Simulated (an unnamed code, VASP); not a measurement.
## Two plane-wave programs on CdH

```
Cd H
1.0
     1.86135    1.07465    2.29587
    -1.86135    1.07465    2.29587
     0.00000   -2.14930    2.29587
Cd H
1 1
Direct
  0.00000 0.00000 0.00000
  0.50000 0.50000 0.50000
```

Alike in both runs: task relaxation of cell and atoms; functional PBE; k mesh 12 × 12 × 12; occupations gaussian, width 0.1 eV; no spin polarisation.

|  | VASP | unnamed code |
| --- | --- | --- |
| version | VASP 6.6.1 | unnamed code |
| potentials or method | VASP PAW PBE potentials, release 64 (Cd, H) | scalar-relativistic, plane waves, PAW |
| plane-wave cutoff (eV) | 600 | 420 |
| valence electrons in the cell | 13 | 21 |

```tsv
	VASP	unnamed code	unnamed code less VASP
gap on the k mesh at the Fermi level, each at its own relaxed structure (eV)	none	none	-
relaxed volume (Å³/atom)	13.91	13.81	-0.102
relaxed length of the cell vector where the two differ most in proportion (Å)	3.165	3.160	-0.0049
```

A gap of «none» marks a metal or a gap that the smearing closes. VASP's potentials hold 13 valence electrons a cell and the unnamed code's 21, so a difference there can come from the potentials and not from the codes.

Wall times: PBE cell relaxation in the unnamed code, 6.3 s on 2 threads of Arm Neoverse V2. The times give a sense of scale, and aren't a controlled comparison. The hosts were shared, and the unnamed code was a development build.
